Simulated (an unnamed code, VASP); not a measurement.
**One calculation of Zn36H9C3NO36, two programs**

```xyz
85
Lattice="9.7500 0.0000 0.0000 0.0000 10.4140 0.0000 0.0000 0.0000 22.0674" Properties=species:S:1:pos:R:3 pbc="T T T"
Zn    1.6250    0.0000    2.5000
Zn    0.0000    2.6035    3.4382
Zn   -0.0088    0.0224    5.3580
Zn    1.6200    2.6405    6.2212
Zn    1.6218    0.0065    8.2404
Zn    0.0028    2.8527    8.7842
Zn    1.6250    5.2070    2.5000
Zn    0.0000    7.8105    3.4382
Zn   -0.0016    5.2451    5.3588
Zn    1.6550    7.8494    6.2740
Zn    1.6309    5.2638    8.2411
Zn    0.0192    8.0365    8.7582
Zn    4.8750    0.0000    2.5000
Zn    3.2500    2.6035    3.4382
Zn    3.2486    0.0205    5.3605
Zn    4.8792    2.6380    6.2216
Zn    4.8695    0.0070    8.2463
Zn    3.2475    2.7948    8.7521
Zn    4.8750    5.2070    2.5000
Zn    3.2500    7.8105    3.4382
Zn    3.2502    5.2352    5.3550
Zn    4.8482    7.8518    6.2687
Zn    4.8684    5.2592    8.2364
Zn    3.2651    7.9589    9.1461
Zn    8.1250    0.0000    2.5000
Zn    6.5000    2.6035    3.4382
Zn    6.5058    0.0222    5.3582
Zn    8.1247    2.6470    6.2326
Zn    8.1213    0.0382    8.2892
Zn    6.4944    2.8537    8.7834
Zn    8.1250    5.2070    2.5000
Zn    6.5000    7.8105    3.4382
Zn    6.5031    5.2446    5.3588
Zn    8.1270    7.8534    6.2150
Zn    8.1265    5.2486    8.2766
Zn    6.4928    8.0358    8.7540
O     1.6250    1.9630    2.5000
O     0.0000    4.5665    3.4382
O    -0.0067    1.9992    5.3566
O     1.6231    4.6196    6.2837
O     1.6056    2.0018    8.1583
O     0.0124    4.6804    9.1452
O     1.6250    7.1700    2.5000
O     0.0000    9.7735    3.4382
O     0.0170    7.2168    5.3683
O     1.6170    9.8283    6.2689
O     1.6658    7.2378    8.1944
O    -0.0003    9.8617    9.1444
O     4.8750    1.9630    2.5000
O     3.2500    4.5665    3.4382
O     3.2494    1.9991    5.3587
O     4.8771    4.6170    6.2817
O     4.8908    2.0013    8.1599
O     3.2475    4.6260    9.1055
O     4.8750    7.1700    2.5000
O     3.2500    9.7735    3.4382
O     3.2508    7.2033    5.3516
O     4.8805    9.8302    6.2720
O     4.8504    7.2334    8.1864
O     3.2433    9.8711    9.0692
O     8.1250    1.9630    2.5000
O     6.5000    4.5665    3.4382
O     6.5063    1.9991    5.3564
O     8.1258    4.6261    6.2970
O     8.1235    2.0215    8.1814
O     6.4890    4.6805    9.1398
O     8.1250    7.1700    2.5000
O     6.5000    9.7735    3.4382
O     6.4869    7.2164    5.3677
O     8.1234    9.8324    6.3045
O     8.1312    7.2246    8.1618
O     6.4933    9.8593    9.1478
N     3.2966    7.5058   11.2077
C     1.9163    7.1795   11.6211
C     4.1948    6.3809   11.5419
C     3.7502    8.7352   11.8939
H     1.5755    6.2777   11.0972
H     1.8687    7.0021   12.7102
H     1.2557    8.0224   11.3752
H     3.8617    5.4827   11.0079
H     4.1973    6.2048   12.6322
H     5.2171    6.6171   11.2221
H     3.1023    9.5699   11.6071
H     4.7707    8.9767   11.5721
H     3.7335    8.5895   12.9880
```

Alike in both runs: task single point; functional PBEsol; k mesh 1 × 1 × 1; occupations gaussian, width 0.03 eV; no spin polarisation.

|  | VASP | unnamed code |
| --- | --- | --- |
| version | VASP 6.6.1 | unnamed code |
| potentials or method | VASP PAW PBE potentials, release 64 (Zn, O, N, C, H) | scalar-relativistic, plane waves, PAW |
| plane-wave cutoff (eV) | 520 | 420 |
| valence electrons in the cell | 674 | 674 |

VASP gave:

| Item | Value |
| --- | --- |
| rms of the force components (eV/Å) | 0.358 |

Problem. What did the unnamed code give for the same quantities?

Solution. rms of the force components (eV/Å): 0.368.

VASP's potentials were made for PBE, not for PBEsol. With one functional, cell and mesh, what is left measures potentials, basis and numerics.

The k mesh is coarse, so the values compare programs but aren't converged.

Cost of the runs:

|  | VASP | unnamed code |
| --- | --- | --- |
| wall time | not given | 25 s |
| run on | 4 cores (one MPI rank each) | 8 threads |
| processor | AMD EPYC 7R13 (Zen 3) | Intel Xeon at 2.5 GHz (Skylake/Cascade Lake) |
| launch command | `mpirun -np 4 vasp_gam > vasp.out` | `dft run input.yaml --threads 8 --pin off --max-ram 15360MiB --backend cpu --events-out ev --progress --plain --runs-dir out` |

Each time is that of a single run on a shared host, so it is rough. A run may also have computed things that aren't shown. The unnamed code was a development build. These times show the scale of the cost.
